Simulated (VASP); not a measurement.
Mo:

```xyz
1
Lattice="-1.5734 1.5734 1.5734 1.5734 -1.5734 1.5734 1.5734 1.5734 -1.5734" Properties=species:S:1:pos:R:3 pbc="T T T"
Mo    0.0000    0.0000    0.0000
```

- Program: VASP 6.6.1
- Task: relaxation of cell and atoms
- Functional: PBE
- Potentials or basis: VASP PAW PBE potentials, release 64 (Mo_sv)
- Cutoff: 500 eV
- k mesh: 18 × 18 × 18
- Occupations: gaussian, width 0.3 eV
- Spin: no spin polarisation

At the start: pressure 4.2 GPa; volume 15.58 Å³/atom.

Problem. Where does the relaxation end?

Solution. Over 4 steps the energy falls by 3.2 meV/atom and the volume is 15.83 Å³/atom (+1.6 %); space group Im-3m (No. 229, to 0.1 Å) before and after.

The path:
```tsv
step	energy change (eV)	largest force (eV/Å)	pressure (GPa)	volume (Å³)
1	0.0000	0.0000	4.23	15.58
2	0.0199	0.0000	-10.20	16.53
3	-0.0032	0.0000	-0.06	15.83
4	-0.0032	0.0000	0.02	15.83
```

Final structure:
```
Mo
1.0
    -1.58168    1.58168    1.58168
     1.58168   -1.58168    1.58168
     1.58168    1.58168   -1.58168
Mo
1
Direct
  0.00000 0.00000 0.00000
```

Caveat: so wide a smearing shifts energies and pressures.

Cost: the PBE cell relaxation behind this needed 37 s on one MPI rank of Intel Xeon 8481C. The command was `mpirun -np 1 vasp_std > vasp.out`. The host was shared with other jobs.
